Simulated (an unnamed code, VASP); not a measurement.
# Al5N in VASP and in the unnamed code

INCAR

```
PREC     = Accurate       # precision mode
ENCUT    = 520            # plane-wave cutoff, eV
EDIFF    = 1E-6           # SCF threshold, eV
ISMEAR   = 0              # smearing method
SIGMA    = 0.1            # smearing width, eV
LREAL    = False          # projectors in reciprocal space
LASPH    = True           # aspherical terms in the spheres
NELM     = 150            # most SCF steps
ALGO     = Normal         # electronic algorithm
ISIF     = 2              # what is computed and relaxed
LWAVE    = False          # write WAVECAR
LCHARG   = False          # write CHGCAR
ISPIN    = 2              # spin polarisation
MAGMOM   = 0 0 0 0 0 0 0 0 0 0 1 1 # initial moments
LORBIT   = 11             # projections on sites
GGA      = PE             # functional
NBANDS   = 36             # bands
```

The input KPOINTS:

```
Automatic mesh
0
Gamma
  4 4 2
```

File POSCAR:

```
Al5N
1.0
    4.6903891934      0.0000000000      0.0000000000
    0.0092279348      4.9942527996      0.0000000000
    0.1750434797      0.3559426579      8.4273722191
Al N
10 2
Direct
    0.0487426131      0.8277489703      0.1777703718
    0.9762164370      0.3529157627      0.7034827080
    0.9679996510      0.3241371986      0.0335634358
    0.9714930505      0.8345151703      0.5243344957
    0.9729504760      0.3413565930      0.3740153735
    0.9122779512      0.8482385983      0.8672580321
    0.4838662309      0.4635874913      0.2163998751
    0.4498473039      0.0532318269      0.6779747099
    0.4788094152      0.9715056600      0.3632266939
    0.4599481195      0.4677679240      0.8813138039
    0.7623024956      0.6887494904      0.3318516586
    0.5155462560      0.8262453142      0.8488088419
```

Input for the unnamed code:

```yaml
crystal:
  lattice:
    - [4.6903891934, 0.0, 0.0]
    - [0.0092279348, 4.9942527996, 0.0]
    - [0.1750434797, 0.3559426579, 8.4273722191]
  atoms:
    - { symbol: Al, position: [0.0487426131, 0.8277489703, 0.1777703718] }
    - { symbol: Al, position: [0.976216437, 0.3529157627, 0.703482708] }
    - { symbol: Al, position: [0.967999651, 0.3241371986, 0.0335634358] }
    - { symbol: Al, position: [0.9714930505, 0.8345151703, 0.5243344957] }
    - { symbol: Al, position: [0.972950476, 0.341356593, 0.3740153735] }
    - { symbol: Al, position: [0.9122779512, 0.8482385983, 0.8672580321] }
    - { symbol: Al, position: [0.4838662309, 0.4635874913, 0.2163998751] }
    - { symbol: Al, position: [0.4498473039, 0.0532318269, 0.6779747099] }
    - { symbol: Al, position: [0.4788094152, 0.97150566, 0.3632266939] }
    - { symbol: Al, position: [0.4599481195, 0.467767924, 0.8813138039] }
    - { symbol: "N", position: [0.7623024956, 0.6887494904, 0.3318516586], spin: 1.0 }
    - { symbol: "N", position: [0.515546256, 0.8262453142, 0.8488088419], spin: 1.0 }
basis:
  ecutwfc: 420
kpoints:
  mp_grid: { grid: [4, 4, 2] }
hamiltonian:
  xc: pbe
scf:
  occupations: { method: gaussian, width: 0.1 }
  lower_state_search: "off"
output:
  forces: true
  stress: true
  eigenvalues: true
  populations: true
magnetization:
  spin_polarized: true
```

Change from the starting cell: the structure that the rattled cell fell into.

Alike in both runs: task single point; functional PBE; k mesh 4 × 4 × 2; occupations gaussian, width 0.1 eV; collinear spin.

|  | VASP | unnamed code |
| --- | --- | --- |
| version | VASP 6.6.1 | unnamed code |
| potentials or method | VASP PAW PBE potentials, release 64 (Al, N) | scalar-relativistic, plane waves, PAW |
| plane-wave cutoff (eV) | 520 | 420 |
| valence electrons in the cell | 40 | 40 |

```tsv
	VASP	unnamed code	unnamed code less VASP
gap on the k mesh at the Fermi level (eV)	none	none	-
pressure (GPa)	0.2	0.3	+0.08
traceless stress, the component that is largest in VASP (GPa)	-0.62	-0.63	-0.011
rms of the force components (eV/Å)	0.046	0.046	+0.0001
net moment per atom (μB)	0.00	0.00	0.000
```

Atom by atom the forces differ by 0.003 eV/Å (rms over components). A gap of «none» marks a metal or a gap that the smearing closes. With one functional, cell and mesh, what is left measures potentials, basis and numerics. The unnamed code's warnings: seeded moment not kept.

The k mesh is coarse, so the values compare programs but aren't converged.

How long it took:

- unnamed code: 43 s of wall time on 1 thread of an Intel Xeon at 2.7 GHz, started by `dft run input.yaml --threads 1 --pin off --max-ram 2560MiB --backend cpu --events-out ev --progress --plain --runs-dir out`.

Each run was timed once on a host shared with other jobs, which can slow it. A time includes anything else that the run computed. The unnamed code was a development build.
